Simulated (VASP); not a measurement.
# LiRe2 (P6/mmm) in VASP: notebook, part 2 of 2

VASP 6.6.1.

**3. Relaxation of cell and atoms, PBE**

INCAR reads:

```
PREC = Accurate
ENCUT = 600
EDIFF = 1E-6
ISMEAR = 0
SIGMA = 0.1
LREAL = False
LASPH = True
NELM = 60
ALGO = Fast
ISIF = 3
LWAVE = False
LCHARG = False
GGA = PE
IBRION = 2
NSW = 100
EDIFFG = -0.01
```

KPOINTS reads:

```
regular mesh
0
Gamma
  12 12 18
```

POSCAR reads:

```
LiRe2
1.0
    4.5673031426      0.0000000000      0.0000000000
   -2.2836515713      3.9554005483      0.0000000000
    0.0000000000      0.0000000000      2.4491208363
Li Re
1 2
Direct
    0.0000000000      0.0000000000      0.0000000000
    0.3333333333      0.6666666667      0.5000000000
    0.6666666667      0.3333333333      0.5000000000
```

Potentials or basis: VASP PAW PBE potentials, release 64 (Li_sv, Re).

Launch:

```console
$ cat potpaw_PBE.64/Li_sv/POTCAR potpaw_PBE.64/Re/POTCAR > POTCAR
$ mpirun -np 1 vasp_std > vasp.out
```

OUTCAR:

```text
PREC = Accurate
   ENCUT = 600
   EDIFF = 1E-6
   ISMEAR = 0
   LREAL = False
   LASPH = True
   NELM = 60
   ISIF = 3
   GGA = PE
   IBRION = 2
   NSW = 100
   EDIFFG = -0.01

 ion  position               nearest neighbor table
   1  0.000  0.000  0.000-   2 2.91   3 2.91   2 2.91   3 2.91   3 2.91   3 2.91   2 2.91   2 2.91
                             3 2.91   3 2.91   2 2.91   2 2.91
   2  0.333  0.667  0.500-   3 2.64   3 2.64   3 2.64   1 2.91   1 2.91   1 2.91   1 2.91   1 2.91
                             1 2.91
   3  0.667  0.333  0.500-   2 2.64   2 2.64   2 2.64   1 2.91   1 2.91   1 2.91   1 2.91   1 2.91
                             1 2.91

  LATTYP: Found a hexagonal cell.
 ALAT       =     4.5673031426
 C/A-ratio  =     0.5362290962

  Lattice vectors:

 A1 = (   4.5673031426,   0.0000000000,   0.0000000000)
[... 351 lines left out ...]
      4       1.0454      2.00000
      5       2.5586      2.00000
      6       2.5586      2.00000
      7       3.5390      2.00000
      8       3.5390      2.00000
      9       7.3794      0.00000
     10       7.3795      0.00000
     11       9.1952      0.00000
     12       9.1958      0.00000
[... 331 lines left out ...]
 k-point    24 :       0.3333    0.0000    0.0556
  band No.  band energies     occupation
      1     -39.4269      2.00000
      2      -1.5489      2.00000
      3       0.6771      2.00000
      4       1.2108      2.00000
      5       1.5755      2.00000
      6       2.2919      2.00000
      7       3.2594      2.00000
      8       4.6058      2.00000
      9       6.7903      0.00000
     10       7.2940      0.00000
     11       8.4335      0.00000
     12       8.4633      0.00000

 [... further k-points ...]

------------------------ aborting loop because EDIFF is reached ----------------------------------------

  FORCE on cell =-STRESS in cart. coord.  units (eV):
  Direction    XX          YY          ZZ          XY          YZ          ZX
  --------------------------------------------------------------------------------------
  -------------------------------------------------------------------------------------
  Total       -0.0023574     -0.0023574     -0.0002267     -0.0000000      0.0000000      0.0000000
  in kB       -0.0852078     -0.0852078     -0.0081940     -0.0000000      0.0000000      0.0000000
  external PRESSURE =      -0.0595365 kB  Pullay stress =       0.0000000 kB
[... 18 lines left out ...]
  FREE ENERGIE OF THE ION-ELECTRON SYSTEM (eV)
  ---------------------------------------------------
  free  energy   TOTEN  =       -25.4529944174 eV

  energy  without entropy=      -25.4392805389  energy(sigma->0) =      -25.44613748

 reached required accuracy - stopping structural energy minimisation
```

OSZICAR:

```text
N       E                     dE             d eps       ncg     rms          rms(c)
DAV:   1     0.547444668495E+02    0.54744E+02   -0.76301E+03  8296   0.178E+03
DAV:   2    -0.163862228990E+02   -0.71131E+02   -0.64454E+02  7964   0.421E+02
DAV:   3    -0.259484203794E+02   -0.95622E+01   -0.82158E+01  8604   0.210E+02
[... 108 lines left out ...]
RMM:   4    -0.254529819514E+02   -0.24993E-04   -0.44054E-04  6974   0.250E-01    0.186E-02
RMM:   5    -0.254529902367E+02   -0.82852E-05   -0.11873E-04  6821   0.769E-02    0.557E-03
RMM:   6    -0.254529926059E+02   -0.23692E-05   -0.30809E-05  5330   0.646E-02    0.509E-03
RMM:   7    -0.254529937200E+02   -0.11141E-05   -0.17201E-05  4692   0.632E-02    0.755E-03
RMM:   8    -0.254529944174E+02   -0.69743E-06   -0.82956E-06  4426   0.732E-02
   5 F= -.25452994E+02 E0= -.25446137E+02  d E =-.554114E-03
```

CONTCAR:

```text
LiRe2
   1.00000000000000
     4.5481690954830434    0.0000000000000000    0.0000000000000000
    -2.2740845477415217    3.9388299774192079    0.0000000000000000
     0.0000000000000000    0.0000000000000000    2.4743640018025355
  Li              Re
     1     2
Direct
     0.0000000000000000    0.0000000000000000    0.0000000000000000
     0.3333333332999970    0.6666666667000030    0.5000000000000000
     0.6666666667000030    0.3333333332999970    0.5000000000000000

  0.00000000E+00  0.00000000E+00  0.00000000E+00
  0.00000000E+00  0.00000000E+00  0.00000000E+00
  0.00000000E+00  0.00000000E+00  0.00000000E+00
```

It took 13 min on 1 thread of Intel Xeon 8481C, shared host; peak memory 0.29 GiB.

What came out:

```
Free energy                           : -25.4530 eV
Relaxed volume                        : 14.78 Å³/atom
Relaxed cell                          : a = 4.548 Å, b = 4.548 Å, c = 2.474 Å, α = 90.00°, β = 90.00°, γ = 120.00°
Space group after relaxing (to 0.1 Å) : P6/mmm (No. 191)
Energy gained by relaxing             : 2.5 meV/atom
Ionic steps                           : 5
Pressure after relaxing               : 0.0 GPa
Band gap on the k mesh                : zero (an odd number of electrons rules out a gap without spin polarisation)
```

The path:
```tsv
step	energy change (eV)	largest force (eV/Å)	pressure (GPa)	volume (Å³)
1	0.0000	0.0000	0.91	44.24
2	-0.0005	0.0000	-2.28	44.78
3	-0.0069	0.0000	-0.76	44.51
4	-0.0069	0.0000	0.79	44.15
5	-0.0074	0.0000	-0.01	44.33
```

Final structure:
```cif
data_structure
_symmetry_space_group_name_H-M 'P 1'
_symmetry_Int_Tables_number 1
_cell_length_a 4.5482
_cell_length_b 4.5482
_cell_length_c 2.4744
_cell_angle_alpha 90.000
_cell_angle_beta 90.000
_cell_angle_gamma 120.000
_cell_volume 44.33
loop_
_atom_site_label
_atom_site_type_symbol
_atom_site_fract_x
_atom_site_fract_y
_atom_site_fract_z
_atom_site_occupancy
Li1 Li 0.00000 0.00000 0.00000 1
Re1 Re 0.33333 0.66667 0.50000 1
Re2 Re 0.66667 0.33333 0.50000 1
```

Caveat: the cutoff is under 1.25 times the usual one of these potentials, so pressure, stress and relaxed cells hold a basis-set (Pulay) error; spin-orbit coupling is left out, which moves the levels of the heavy elements.

**4. Single point, PBE**

This run uses another cell than the first one, of 13.76 Å³/atom.

INCAR reads:

```
SYSTEM = LiRe2
PREC = Accurate
ENCUT = 520
EDIFF = 1E-7
ISMEAR = 0
SIGMA = 0.1
LREAL = .False.
LASPH = .True.
NELM = 60
ALGO = Fast
ISIF = 2
LWAVE = .False.
LCHARG = .False.
GGA = PE
NBANDS = 16
```

KPOINTS reads:

```
Automatic mesh
0
Gamma
  6 6 6
  0 0 0
```

POSCAR reads:

```
LiRe2
1.0
    4.2171126320      0.0000000000      0.0000000000
   -2.1085563160      3.6521266700      0.0000000000
    0.0000000000      0.0000000000      2.6807786504
Li Re
1 2
Direct
    0.0000000000      0.0000000000      0.0000000000
    0.3333333333      0.6666666667      0.5000000000
    0.6666666667      0.3333333333      0.5000000000
```

Launch:

```console
$ cat potpaw_PBE.64/Li_sv/POTCAR potpaw_PBE.64/Re/POTCAR > POTCAR
$ mpirun -np 1 vasp_std > vasp.out
```

Run time: 62 s. Hardware: 1 thread of Intel Xeon 8481C, shared host; peak memory 0.16 GiB.

It converged, with:

| Quantity | Value |
| --- | --- |
| Free energy | -24.9397 eV |
| Band gap on the k mesh | zero (an odd number of electrons rules out a gap without spin polarisation) |

Levels at points of the mesh, in eV from the Fermi level:
```csv
k point,band 6,band 7,band 8,band 9,band 10,band 11,band 12,band 13
"(0.00, 0.00, 0.00)",-3.15,-1.83,-1.83,-0.13,-0.13,2.84,2.84,6.28
"(0.50, 0.00, 0.00)",-3.88,-2.23,-0.51,0.14,0.73,1.90,2.09,3.43
"(0.00, 0.00, 0.50)",-1.34,-1.23,-1.23,-1.05,-0.85,-0.85,5.01,5.67
"(0.50, 0.00, 0.50)",-3.05,-3.03,-0.59,0.40,2.78,3.78,4.55,6.18
```

Caveat: the k points lie up to 0.39 Å⁻¹ apart, too coarse for converged energies and pressures of a metal; the cutoff is under 1.25 times the usual one of these potentials, so pressure, stress and relaxed cells hold a basis-set (Pulay) error; spin-orbit coupling is left out, which moves the levels of the heavy elements.

**5. The runs side by side**

| task | cell | k mesh | cutoff (eV) | gap on the mesh (eV) |
| --- | --- | --- | --- | --- |
| single point | a = 4.567, b = 4.567, c = 2.449 Å, angles 90.0, 90.0, 120.0°, 3 atoms | 6 × 6 × 6 | 520 | none |
| relaxation of cell and atoms | relaxed from a = 4.567, b = 4.567, c = 2.449 Å, angles 90.0, 90.0, 120.0°, 3 atoms | 12 × 12 × 18 | 600 | none |
| single point | a = 4.217, b = 4.217, c = 2.681 Å, angles 90.0, 90.0, 120.0°, 3 atoms | 6 × 6 × 6 | 520 | none |

Alike in all rows: level PBE; potentials or basis VASP PAW PBE potentials, release 64 (Li_sv, Re); no spin polarisation; smearing gaussian 0.1 eV.

Caveats: some runs use coarse meshes; the cutoff is under 1.25 times the usual one of these potentials, so pressure, stress and relaxed cells hold a basis-set (Pulay) error; spin-orbit coupling is left out, which moves the levels of the heavy elements.

Absolute energies hang on the potentials; compare differences alone.
